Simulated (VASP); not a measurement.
The system is NbTe2 (fluorite type).

```
Nb Te
1.0
     0.00000    3.24243    3.24243
     3.24243    0.00000    3.24243
     3.24243    3.24243    0.00000
Nb Te
1 2
Direct
  0.00000 0.00000 0.00000
  0.25000 0.25000 0.25000
  0.75000 0.75000 0.75000
```

* Program: VASP 6.6.1
* Task: relaxation of cell and atoms
* Functional: PBE
* Potentials or basis: VASP PAW PBE potentials, release 64 (Nb_sv, Te)
* Cutoff: 500 eV
* k mesh: 9 × 9 × 9
* Occupations: fermi-dirac, width 0.03 eV
* Spin: no spin polarisation

At the start: pressure 17.9 GPa; volume 22.73 Å³/atom.

Task: Where does the relaxation end?

Result: Over 17 steps the energy falls by 201.7 meV/atom and the volume is 26.92 Å³/atom (+18.4 %); space group Fm-3m (No. 225, to 0.1 Å) before and after.

Step by step:
```
step  energy change (eV)  largest force (eV/Å)  pressure (GPa)  volume (Å³)
   1              0.0000                0.0000           17.93        68.18
   2             -0.0806                0.0000           -9.19        96.48
   3             -0.6048                0.0000           -0.29        81.09
   4             -0.6051                0.0000           -0.04        80.82
   5             -0.6049                0.0000            0.21        80.55
   6             -0.6049                0.0000            0.21        80.56
   7             -0.6050                0.0000            0.20        80.57
   8             -0.6050                0.0000            0.19        80.57
   9             -0.6050                0.0000            0.19        80.57
  10             -0.6050                0.0000            0.19        80.57
  11             -0.6050                0.0000            0.19        80.58
  12             -0.6050                0.0000            0.19        80.58
  13             -0.6050                0.0000            0.18        80.58
  14             -0.6050                0.0000            0.17        80.59
  15             -0.6050                0.0000            0.15        80.62
  16             -0.6050                0.0000            0.11        80.66
  17             -0.6051                0.0000            0.03        80.75
```

Final structure:
```cif
data_structure
_symmetry_space_group_name_H-M 'P 1'
_symmetry_Int_Tables_number 1
_cell_length_a 4.8516
_cell_length_b 4.8516
_cell_length_c 4.8516
_cell_angle_alpha 60.000
_cell_angle_beta 60.000
_cell_angle_gamma 60.000
_cell_volume 80.75
loop_
_atom_site_label
_atom_site_type_symbol
_atom_site_fract_x
_atom_site_fract_y
_atom_site_fract_z
_atom_site_occupancy
Nb1 Nb 0.00000 0.00000 0.00000 1
Te1 Te 0.25000 0.25000 0.25000 1
Te2 Te 0.75000 0.75000 0.75000 1
```

Caveat: the volume moved by over 15 % at a fixed basis, so the end points are rough; an odd number of electrons without spin polarisation forces a metal; a magnetic or distorted state may lie lower.

Cost: the PBE cell relaxation behind this (3 atoms in its input) took 7.3 min (wall time) on one MPI rank of Intel Xeon 8481C. Command: `mpirun -np 1 vasp_std > vasp.out`. The host was shared with other jobs.
